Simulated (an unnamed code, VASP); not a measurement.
## One calculation of Mg3Cl, two programs

INCAR

```
PREC = Accurate ; ENCUT = 600
EDIFF = 1E-7 ; ISMEAR = 0
SIGMA = 0.1 ; LREAL = False
LASPH = True ; NELM = 60
ALGO = Normal ; ISIF = 3
LWAVE = False ; LCHARG = False
GGA = PE ; IBRION = 2
NSW = 100 ; EDIFFG = -0.01
```

KPOINTS

```
Automatic mesh
0
Gamma
  10 10 10
```

POSCAR

```
Mg3Cl
1.0
    4.6397463969      0.0000000000      0.0000000000
    0.0000000000      4.6397463969      0.0000000000
    0.0000000000      0.0000000000      4.6397463969
Mg Cl
3 1
Direct
    0.0000000000      0.5000000000      0.5000000000
    0.5000000000      0.0000000000      0.5000000000
    0.5000000000      0.5000000000      0.0000000000
    0.0000000000      0.0000000000      0.0000000000
```

Input for the unnamed code:

```yaml
crystal:
  lattice:
    - [4.6397463969, 0.0, 0.0]
    - [0.0, 4.6397463969, 0.0]
    - [0.0, 0.0, 4.6397463969]
  atoms:
    - { symbol: Mg, position: [0.0, 0.5, 0.5] }
    - { symbol: Mg, position: [0.5, 0.0, 0.5] }
    - { symbol: Mg, position: [0.5, 0.5, 0.0] }
    - { symbol: Cl, position: [0.0, 0.0, 0.0] }
basis:
  ecutwfc: 420
kpoints:
  mp_grid: { grid: [10, 10, 10] }
hamiltonian:
  xc: pbe
scf:
  occupations: { method: gaussian, width: 0.1 }
output:
  forces: true
  stress: true
  eigenvalues: true
relax:
  adjacent_minimum: "off"
  f_tol: 0.01
  max_steps: 80
  cell: { stress_tol: 0.05 }
```

Alike in both runs: task relaxation of cell and atoms; functional PBE; k mesh 10 × 10 × 10; occupations gaussian, width 0.1 eV; no spin polarisation.

|  | VASP | unnamed code |
| --- | --- | --- |
| version | VASP 6.6.1 | unnamed code |
| potentials or method | VASP PAW PBE potentials, release 64 (Mg, Cl) | scalar-relativistic, plane waves, PAW |
| plane-wave cutoff (eV) | 600 | 420 |
| valence electrons in the cell | 13 | 37 |

|  | VASP | unnamed code | unnamed code less VASP |
| --- | --- | --- | --- |
| gap on the k mesh at the Fermi level, each at its own relaxed structure (eV) | none | none | - |
| relaxed volume (Å³/atom) | 25.26 | 25.31 | +0.046 |
| relaxed length of the cell vector where the two differ most in proportion (Å) | 4.658 | 4.661 | +0.0028 |

A gap of «none» marks a metal or a gap that the smearing closes. VASP's potentials hold 13 valence electrons a cell and the unnamed code's 37, so a difference there can come from the potentials and not from the codes.

How long it took:

- unnamed code: 26 s of wall time on 1 thread of an Arm Neoverse V1, started by `dft run input.yaml --threads 1 --pin off --max-ram 2560MiB --backend cpu --events-out ev --progress --plain --runs-dir out`.

Each time is that of a single run on a shared host, so it is rough. The unnamed code's time covers its whole relaxation, of 4 steps. The unnamed code was a development build. These times show the scale of the cost.
